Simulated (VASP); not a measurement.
# Li2O in VASP: a series of runs

Li2O is run at these levels: r2SCAN; tasks: single point.

Everything below comes from runs of VASP 6.6.1. Logs are shortened: lines on timing, memory, paths and dates and some standing lists are left out, and cuts for length are marked.

### Step 1. The cell of the first run

Symmetry: Fm-3m, No. 225, cubic system. The conventional cell has a = 4.573 Å, b = 4.573 Å, c = 4.573 Å, α = 90.00°, β = 90.00°, γ = 90.00°. Li (site symmetry -43m) has 4 O at 1.98 Å and 6 Li at 2.29 Å within 2.6 Å. Within 2.6 Å of O (site symmetry m-3m) lie 8 Li at 1.98 Å.

### Step 2. Single point, r2SCAN

Contents of POSCAR:

```
Li2O
1.0
    2.2864407179      2.2864407179      0.0000000000
   -2.2864407179      2.2864407179      0.0000000000
    0.0000000000      2.2864407179      2.2864407179
Li O
2 1
Direct
    0.2500000000      0.7500000000      0.5000000000
    0.7500000000      0.2500000000      0.5000000000
    0.0000000000      0.0000000000      0.0000000000
```

Contents of INCAR.step1:

```
ALGO     = Normal         # electronic algorithm
EDIFF    = 1E-5           # SCF threshold, eV
ENCUT    = 830            # plane-wave cutoff, eV
GGA      = PE             # functional
GGA_COMPAT= F            
ISMEAR   = 0              # smearing method
LASPH    = T              # aspherical terms in the spheres
LCHARG   = F              # write CHGCAR
LREAL    = F              # projectors in reciprocal space
LWAVE    = T              # write WAVECAR
NBANDS   = 13             # bands
NELM     = 120            # most SCF steps
PREC     = Accurate       # precision mode
SIGMA    = 0.01           # smearing width, eV
```

Contents of INCAR.step2:

```
ALGO     = Normal         # electronic algorithm
EDIFF    = 1E-6           # SCF threshold, eV
ENCUT    = 830            # plane-wave cutoff, eV
GGA_COMPAT= F            
ISIF     = 2              # what is computed and relaxed
ISMEAR   = 0              # smearing method
ISTART   = 1            
LASPH    = T              # aspherical terms in the spheres
LCHARG   = T              # write CHGCAR
LELF     = T              # ELF
LMIXTAU  = T            
LREAL    = F              # projectors in reciprocal space
LVHAR    = T            
LWAVE    = F              # write WAVECAR
METAGGA  = R2SCAN         # meta-GGA
NBANDS   = 13             # bands
NELM     = 120            # most SCF steps
PREC     = Accurate       # precision mode
SIGMA    = 0.01           # smearing width, eV
```

Contents of KPOINTS:

```
k-points
0
Gamma
  8 8 8
```

Potentials or basis: VASP PAW PBE potentials, release 64 (Li_sv, O).

Command:

```bash
> cat potpaw_PBE.64/Li_sv/POTCAR potpaw_PBE.64/O/POTCAR > POTCAR
> cp INCAR.step1 INCAR
> mpirun -np 1 vasp_std > vasp.out
> cp INCAR.step2 INCAR
> mpirun -np 1 vasp_std > vasp.out
```

OUTCAR:

```text
EDIFF = 1E-6
   ENCUT = 830
   ISIF = 2
   ISMEAR = 0
   ISTART = 1
   LASPH = T
   LREAL = F
   METAGGA = R2SCAN
   NELM = 120
   PREC = Accurate

 ion  position               nearest neighbor table
   1  0.250  0.750  0.500-   3 1.98   3 1.98   3 1.98   3 1.98   2 2.29   2 2.29   2 2.29   2 2.29
                             2 2.29   2 2.29
   2  0.750  0.250  0.500-   3 1.98   3 1.98   3 1.98   3 1.98   1 2.29   1 2.29   1 2.29   1 2.29
                             1 2.29   1 2.29
   3  0.000  0.000  0.000-   2 1.98   1 1.98   1 1.98   2 1.98   1 1.98   2 1.98   2 1.98   1 1.98

  LATTYP: Found a face centered cubic cell.
 ALAT       =     4.5728814358

  Lattice vectors:

 A1 = (   0.0000000000,   2.2864407179,   2.2864407179)
 A2 = (   2.2864407179,   0.0000000000,   2.2864407179)
 A3 = (   2.2864407179,   2.2864407179,   0.0000000000)

Analysis of symmetry for initial positions (statically):
=====================================================================
 Subroutine PRICEL returns:
 Original cell was already a primitive cell.

 Routine SETGRP: Setting up the symmetry group for a
 face centered cubic supercell.

 Subroutine GETGRP returns: Found 48 space group operations
 (whereof 48 operations were pure point group operations)
 out of a pool of 48 trial point group operations.

The static configuration has the point symmetry O_h .

Analysis of symmetry for dynamics (positions and initial velocities):
=====================================================================
 Subroutine PRICEL returns:
 Original cell was already a primitive cell.

 Routine SETGRP: Setting up the symmetry group for a
 face centered cubic supercell.

 Subroutine GETGRP returns: Found 48 space group operations
 (whereof 48 operations were pure point group operations)
 out of a pool of 48 trial point group operations.

The dynamic configuration has the point symmetry O_h .

 Subroutine INISYM returns: Found 48 space group operations
 (whereof 48 operations are pure point group operations),
 and found     1 'primitive' translations

----------------------------------------------------------------------------------------

                                     Primitive cell

  volume of cell :      23.9062

  direct lattice vectors                    reciprocal lattice vectors
     2.286440718  2.286440718  0.000000000     0.218680500  0.218680500 -0.218680500
    -2.286440718  2.286440718  0.000000000    -0.218680500  0.218680500 -0.218680500
     0.000000000  2.286440718  2.286440718     0.000000000  0.000000000  0.437361001

  length of vectors
     3.233515473  3.233515473  3.233515473     0.378765737  0.378765737  0.437361001

[... 96 lines left out ...]
   EFERMI =   0.00;   METHOD = LEGACY
   ISMEAR =     0;   SIGMA  =   0.01  broadening in eV -4-tet -1-fermi 0-gaus
   EFERMI_NEDOS =   21; number of points for ismear=-14 and -15
   IALGO  =     38    algorithm
   IMIX   =      4    mixing-type and parameters
     AMIX     =   0.40;   BMIX     =  1.00
     AMIX_MAG =   1.60;   BMIX_MAG =  1.00
  volume/ion in A,a.u.               =       7.97        53.78
  Fermi-wavevector in a.u.,A,eV,Ry     =   1.301064  2.458654 23.031498  1.692767
  Thomas-Fermi vector in A             =   2.432222
   LORBIT       =      0    0 simple, 1 ext, 2 COOP (PROOUT), +10 PAW based schemes
   METAGGA = R2SCAN    functional components
   LHFCALC =     F    Hartree Fock is set to
   AEXX    =    0.0000 exact exchange contribution
   IVDW    =     0    specifies the selected vdW correction
   LEPSILON=     F    determine dielectric tensor
   LRPA    =     F    only Hartree local field effects (RPA)
 non-spin polarized calculation
 Gauss-broadening in eV      SIGMA  =   0.01
  energy-cutoff  :      830.00
  volume of cell :       23.91
 maximum number of plane-waves:      1316
   NGX = 15   NGY = 15   NGZ = 15

 number of electron      12.0000003 magnetization

 Free energy of the ion-electron system (eV)
  ---------------------------------------------------
  ext. energy  EPLUGINS =         0.00000000
  ---------------------------------------------------
  free energy    TOTEN  =       -16.84217896 eV

  energy without entropy =      -16.84217896  energy(sigma->0) =      -16.84217896

 E-fermi :   1.1712     XC(G=0): -10.4101

 val. band max:        1.0952237677   @ k =   0.0000   0.0000   0.0000
 cond. band min:       6.8262565146   @ k =   0.5000   0.5000   0.0000
 fundamental gap:      5.7310327469
 Fermi energy:         1.1712349330

 k-point     1 :       0.0000    0.0000    0.0000
  band No.  band energies     occupation
      1     -43.1520      2.00000
      2     -42.8015      2.00000
      3     -15.3230      2.00000
      4       1.0952      2.00000
      5       1.0952      2.00000
      6       1.0952      2.00000
      7       7.4417      0.00000
      8      14.3803      0.00000
      9      14.3804      0.00000
     10      14.3804      0.00000
     11      21.6385      0.00000
     12      21.6385      0.00000
     13      21.6385      0.00000
[... 354 lines left out ...]
  band No.  band energies     occupation
      1     -42.9591      2.00000
      2     -42.9583      2.00000
      3     -15.0932      2.00000
      4      -1.3850      2.00000
      5       0.0798      2.00000
      6       0.2670      2.00000
      7       9.9557      0.00000
      8      12.6630      0.00000
      9      15.5045      0.00000
     10      15.9717      0.00000
     11      20.4046      0.00000
     12      20.7815      0.00000
     13      26.1223      0.00000

 [... further k-points ...]

------------------------ aborting loop because EDIFF is reached ----------------------------------------

  FORCE on cell =-STRESS in cart. coord.  units (eV):
  Direction    XX          YY          ZZ          XY          YZ          ZX
  --------------------------------------------------------------------------------------
  -------------------------------------------------------------------------------------
  Total        0.0343115      0.0343115      0.0343115      0.0000000      0.0000000     -0.0000000
  in kB        2.2995374      2.2995374      2.2995374      0.0000000      0.0000000     -0.0000000
  external PRESSURE =       2.2995374 kB  Pullay stress =       0.0000000 kB

 VOLUME and BASIS-vectors are now :
 -----------------------------------------------------------------------------
  energy-cutoff  :      830.00
  volume of cell :       23.91
      direct lattice vectors                 reciprocal lattice vectors
     2.286440718  2.286440718  0.000000000     0.218680500  0.218680500 -0.218680500
    -2.286440718  2.286440718  0.000000000    -0.218680500  0.218680500 -0.218680500
     0.000000000  2.286440718  2.286440718     0.000000000  0.000000000  0.437361001

 POSITION                                       TOTAL-FORCE (eV/Angst)
 -----------------------------------------------------------------------------------
     -1.14322      3.42966      1.14322        -0.000000      0.000000      0.000000
      1.14322      3.42966      1.14322         0.000000     -0.000000     -0.000000
      0.00000      0.00000      0.00000         0.000000     -0.000000      0.000000
 -----------------------------------------------------------------------------------
    total drift:                               -0.000000      0.000000     -0.000000

  FREE ENERGIE OF THE ION-ELECTRON SYSTEM (eV)
  ---------------------------------------------------
  free  energy   TOTEN  =       -16.8421789631 eV

  energy  without entropy=      -16.8421789631  energy(sigma->0) =      -16.84217896
```

OUTCAR.step1:

```text
EDIFF = 1E-5
   ENCUT = 830
   GGA = PE
   ISMEAR = 0
[... 611 lines left out ...]
     -1.14322      3.42966      1.14322         0.000000     -0.000000     -0.000000
      1.14322      3.42966      1.14322        -0.000000      0.000000      0.000000
      0.00000      0.00000      0.00000         0.000000      0.000000      0.000000
 -----------------------------------------------------------------------------------
    total drift:                               -0.000000      0.000000     -0.000000

  FREE ENERGIE OF THE ION-ELECTRON SYSTEM (eV)
  ---------------------------------------------------
  free  energy   TOTEN  =       -14.3492266618 eV

  energy  without entropy=      -14.3492266618  energy(sigma->0) =      -14.34922666
```

OSZICAR.step1:

```text
N       E                     dE             d eps       ncg     rms          rms(c)
DAV:   1     0.590384311237E+02    0.59038E+02   -0.75621E+03   754   0.137E+03
DAV:   2    -0.101374969842E+02   -0.69176E+02   -0.66587E+02   919   0.273E+02
DAV:   3    -0.160054872699E+02   -0.58680E+01   -0.58045E+01  1368   0.595E+01
DAV:   4    -0.161276196584E+02   -0.12213E+00   -0.12212E+00   875   0.849E+00
DAV:   5    -0.161293808193E+02   -0.17612E-02   -0.17611E-02  1088   0.727E-01    0.750E+00
DAV:   6    -0.143790464634E+02    0.17503E+01   -0.82169E+00   804   0.153E+01    0.278E+00
DAV:   7    -0.143509001606E+02    0.28146E-01   -0.17496E-01   942   0.299E+00    0.150E+00
DAV:   8    -0.143508824287E+02    0.17732E-04   -0.67135E-02   922   0.256E+00    0.439E-01
DAV:   9    -0.143488566531E+02    0.20258E-02   -0.60770E-03   932   0.653E-01    0.131E-01
DAV:  10    -0.143492486220E+02   -0.39197E-03   -0.85730E-04   874   0.226E-01    0.521E-02
DAV:  11    -0.143492256641E+02    0.22958E-04   -0.42716E-05  1008   0.707E-02    0.129E-02
DAV:  12    -0.143492266618E+02   -0.99771E-06   -0.56908E-06   905   0.240E-02
   1 F= -.14349227E+02 E0= -.14349227E+02  d E =-.555456E-23
```

Run time: 2.2 min. Hardware: 1 thread of Intel Xeon 8259CL, shared host; peak memory 0.17 GiB.

Results:

| Quantity | Value |
| --- | --- |
| Free energy | -16.8422 eV |
| Pressure | 0.2 GPa |
| Band gap on the k mesh | 5.73 eV (least direct gap 6.35 eV) |

Caveat: the PAW data sets were made with another functional, which shifts forces and pressure a little.

### Step 3. Single point, r2SCAN

POSCAR is that of step 2.

Contents of INCAR.step1:

```
SYSTEM = Li2O
  PREC = Accurate
  ENCUT = 830
  ISMEAR = 0
  SIGMA = 0.01
  LREAL = .False.
  LASPH = .True.
  NELM = 120
  NBANDS = 13
  GGA = PE
  ALGO = Normal
  EDIFF = 1E-5
  LWAVE = .True.
  LCHARG = .False.
  GGA_COMPAT = .False.
```

Contents of INCAR.step2:

```
SYSTEM = Li2O
  PREC = Accurate
  ENCUT = 830
  EDIFF = 1E-6
  ISMEAR = 0
  SIGMA = 0.01
  LREAL = .False.
  LASPH = .True.
  NELM = 120
  ALGO = Normal
  ISIF = 2
  LWAVE = .False.
  LCHARG = .False.
  METAGGA = R2SCAN
  LMIXTAU = .True.
  NBANDS = 13
  ISTART = 1
  GGA_COMPAT = .False.
```

Contents of KPOINTS:

```
Automatic mesh
0
Gamma
  8 8 8
  0 0 0
```

Potentials or basis: VASP PAW PBE potentials, release 64 (Li_sv, O).

Command:

```bash
> cat potpaw_PBE.64/Li_sv/POTCAR potpaw_PBE.64/O/POTCAR > POTCAR
> cp INCAR.step1 INCAR
> mpirun -np 1 vasp_std > vasp.out
> cp INCAR.step2 INCAR
> mpirun -np 1 vasp_std > vasp.out
```

Run time: 2.1 min. Hardware: 1 thread of Intel Xeon 8259CL, shared host; peak memory 0.17 GiB.

It converged, with:

```
Free energy            : -16.8422 eV
Pressure               : 0.2 GPa
Band gap on the k mesh : 5.73 eV (least direct gap 6.35 eV)
```

Levels at points of the mesh, in eV from the valence-band top:
| k point | band 2 | band 3 | band 4 | band 5 | band 6 | band 7 | band 8 | band 9 | band 10 | band 11 |
| --- | --- | --- | --- | --- | --- | --- | --- | --- | --- | --- |
| (0.00, 0.00, 0.00) | -43.90 | -16.42 | 0.00 | 0.00 | 0.00 | 6.35 | 13.29 | 13.29 | 13.29 | 20.54 |
| (0.50, 0.00, 0.00) | -44.06 | -16.21 | -2.79 | -0.46 | -0.46 | 10.29 | 11.19 | 13.23 | 13.23 | 19.70 |
| (0.50, 0.50, 0.00) | -43.99 | -16.17 | -1.58 | -1.43 | -1.43 | 5.73 | 15.05 | 15.05 | 16.46 | 17.45 |

Caveat: the PAW data sets were made with another functional, which shifts forces and pressure a little. A k mesh can miss the band edges.

### Step 4. Single point, r2SCAN (in-plane strain -0.02, then relaxed in part)

Contents of POSCAR:

```
Li2O
1.0
    2.2407119035      2.2407119035      0.0000000000
   -2.2407119035      2.2407119035      0.0000000000
    0.0000000000      2.2407119035      2.2959778130
Li O
2 1
Direct
    0.2500000000      0.7500000000      0.5000000000
    0.7500000000      0.2500000000      0.5000000000
    0.0000000000      0.0000000000      0.0000000000
```

Contents of INCAR.step1:

```
SYSTEM = Li2O
PREC = Accurate ; ENCUT = 830
ISMEAR = 0 ; SIGMA = 0.01
LREAL = .FALSE. ; LASPH = .TRUE.
NELM = 120 ; NBANDS = 13
GGA = PE ; ALGO = Normal
EDIFF = 1E-5 ; LWAVE = .TRUE.
LCHARG = .FALSE. ; GGA_COMPAT = .FALSE.
```

Contents of INCAR.step2:

```
SYSTEM = Li2O
PREC = Accurate ; ENCUT = 830
EDIFF = 1E-6 ; ISMEAR = 0
SIGMA = 0.01 ; LREAL = .FALSE.
LASPH = .TRUE. ; NELM = 120
ALGO = Normal ; ISIF = 2
LWAVE = .FALSE. ; LCHARG = .FALSE.
METAGGA = R2SCAN ; LMIXTAU = .TRUE.
NBANDS = 13 ; ISTART = 1
GGA_COMPAT = .FALSE.
```

Contents of KPOINTS:

```
regular mesh
0
G
  8 8 8
  0 0 0
```

Command:

```bash
> cat potpaw_PBE.64/Li_sv/POTCAR potpaw_PBE.64/O/POTCAR > POTCAR
> cp INCAR.step1 INCAR
> mpirun -np 1 vasp_std > vasp.out
> cp INCAR.step2 INCAR
> mpirun -np 1 vasp_std > vasp.out
```

It took 3.8 min on 1 thread of Intel Xeon 8259CL, shared host; peak memory 0.18 GiB.

The run converged. Its results:

```
Free energy            : -16.8236 eV
Pressure               : 3.9 GPa
Band gap on the k mesh : 5.75 eV (least direct gap 6.64 eV)
```

Stress tensor (GPa, compression positive):
```
5.62 0.00 0.00
0.00 5.62 0.00
0.00 0.00 0.60
```

Levels at points of the mesh, in eV from the valence-band top:
| k point | band 3 | band 4 | band 5 | band 6 | band 7 | band 8 | band 9 | band 10 |
| --- | --- | --- | --- | --- | --- | --- | --- | --- |
| (0.00, 0.00, 0.00) | -16.50 | -0.08 | 0.00 | 0.00 | 6.64 | 13.41 | 13.41 | 13.65 |
| (0.50, 0.00, 0.00) | -16.30 | -2.90 | -0.58 | -0.44 | 10.52 | 11.56 | 13.27 | 13.60 |
| (0.50, 0.50, 0.00) | -16.25 | -1.60 | -1.57 | -1.56 | 5.75 | 15.06 | 15.66 | 17.14 |
| (0.00, 0.00, 0.50) | -16.29 | -1.67 | -1.43 | -1.43 | 5.84 | 15.47 | 15.47 | 16.68 |

Caveat: the cell differs from its parent crystal (in-plane strain -0.02, then relaxed in part); the cell stands under pressure; the PAW data sets were made with another functional, which shifts forces and pressure a little. A k mesh can miss the band edges.

### Step 5. Single point, r2SCAN (in-plane strain -0.02)

Changes to POSCAR since step 4:

```diff
@@ -4,3 +4,3 @@
    -2.2407119035      2.2407119035      0.0000000000
-    0.0000000000      2.2407119035      2.2959778130
+    0.0000000000      2.2407119035      2.3138780065
 Li O
```

Contents of INCAR.step1:

```
SYSTEM = Li2O
PREC = Accurate
ENCUT = 830
ISMEAR = 0
SIGMA = 0.01
LREAL = .False.
LASPH = .True.
NELM = 120
NBANDS = 13
GGA = PE
ALGO = Normal
EDIFF = 1E-5
LWAVE = .True.
LCHARG = .False.
GGA_COMPAT = .False.
```

Contents of INCAR.step2:

```
SYSTEM = Li2O
PREC = Accurate
ENCUT = 830
EDIFF = 1E-6
ISMEAR = 0
SIGMA = 0.01
LREAL = .False.
LASPH = .True.
NELM = 120
ALGO = Normal
ISIF = 2
LWAVE = .False.
LCHARG = .False.
METAGGA = R2SCAN
LMIXTAU = .True.
NBANDS = 13
ISTART = 1
GGA_COMPAT = .False.
```

Contents of KPOINTS:

```
regular mesh
0
Gamma
  8 8 8
  0 0 0
```

Command:

```bash
> cat potpaw_PBE.64/Li_sv/POTCAR potpaw_PBE.64/O/POTCAR > POTCAR
> cp INCAR.step1 INCAR
> mpirun -np 1 vasp_std > vasp.out
> cp INCAR.step2 INCAR
> mpirun -np 1 vasp_std > vasp.out
```

Run time: 3 min. Hardware: 1 thread of Intel Xeon 8259CL, shared host; peak memory 0.18 GiB.

It converged, with:

- Free energy: -16.8236 eV
- Pressure: 3.1 GPa
- Band gap on the k mesh: 5.71 eV (least direct gap 6.56 eV)

Stress tensor (GPa, compression positive):
```
 5.28  0.00  0.00
 0.00  5.28  0.00
 0.00  0.00 -1.31
```

Levels at points of the mesh, in eV from the valence-band top:
```tsv
k point	band 2	band 3	band 4	band 5	band 6	band 7	band 8	band 9	band 10	band 11
(0.00, 0.00, 0.00)	-43.89	-16.50	-0.11	0.00	0.00	6.56	13.33	13.33	13.65	20.07
(0.50, 0.00, 0.00)	-44.07	-16.29	-2.89	-0.60	-0.42	10.46	11.44	13.17	13.61	19.97
(0.50, 0.50, 0.00)	-44.01	-16.24	-1.60	-1.58	-1.57	5.71	14.87	15.64	17.06	17.76
(0.00, 0.00, 0.50)	-43.98	-16.30	-1.68	-1.39	-1.39	5.83	15.40	15.40	16.45	17.93
```

Caveat: the cell differs from its parent crystal (in-plane strain -0.02); the cell stands under pressure; the PAW data sets were made with another functional, which shifts forces and pressure a little. A k mesh can miss the band edges.

### Step 6. Overview

```csv
cell,gap on the mesh (eV),pressure (GPa)
"a = 3.234 Å, angles 60.0, 60.0, 90.0°, 3 atoms",5.73,0.2
"a = 3.169, b = 3.169, c = 3.208 Å, angles 60.4, 60.4, 90.0°, 3 atoms",5.75,3.9
"a = 3.169, b = 3.169, c = 3.221 Å, angles 60.5, 60.5, 90.0°, 3 atoms",5.71,3.1
```

Alike in all rows: task single point; level r2SCAN; potentials or basis VASP PAW PBE potentials, release 64 (Li_sv, O); no spin polarisation; k mesh 8 × 8 × 8; cutoff (eV) 830; smearing gaussian 0.01 eV.

Caveats: the PAW data sets were made with another functional, which shifts forces and pressure a little; the cell stands under pressure (at least some runs).

Total energies depend on the potentials used, so only differences within one code and one set of settings carry meaning.
